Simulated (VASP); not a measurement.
Set up this calculation in VASP 6.6.1, as the native input.

```
Task                   : single point
Functional             : PBE
Potentials or basis    : VASP PAW PBE potentials, release 64 (C)
Cutoff                 : 600 eV
k mesh                 : 18 × 18 × 18
Occupations            : gaussian, width 0.02 eV
Spin                   : no spin polarisation
Dipole correction      : no
Further INCAR settings : ALGO = Normal; EDIFF = 1e-06; NBANDS = 11
```

The structure of C lies in POSCAR:

```
C
1.0
    0.0000000000      1.7751282033      1.7751282033
    1.7751282033      0.0000000000      1.7751282033
    1.7751282033      1.7751282033      0.0000000000
C
2
Direct
    0.0000000000      0.0000000000      0.0000000000
    0.2500000000      0.2500000000      0.2500000000
```

One way to write it, as run:

INCAR

```
ALGO = Normal
EDIFF = 1E-6
ENCUT = 600
GGA = PE
GGA_COMPAT = False
ISIF = 2
ISMEAR = 0
LASPH = True
LCHARG = False
LREAL = False
LWAVE = False
NBANDS = 11
NELM = 120
PREC = Accurate
SIGMA = 0.02
```

KPOINTS

```
k-points
0
Gamma
  18 18 18
```

Potentials or basis: VASP PAW PBE potentials, release 64 (C).

The run is started by

```bash
$ cat potpaw_PBE.64/C/POTCAR > POTCAR
$ mpirun -np 1 vasp_std > vasp.out
```

It gave:

* Pressure: 8.1 GPa
* Band gap on the k mesh: 4.18 eV (least direct gap 5.63 eV)

Caveat: the cell stands under pressure.

Wall time 21 s on 1 thread of Intel Xeon 8481C (shared host), peak memory 0.13 GiB.
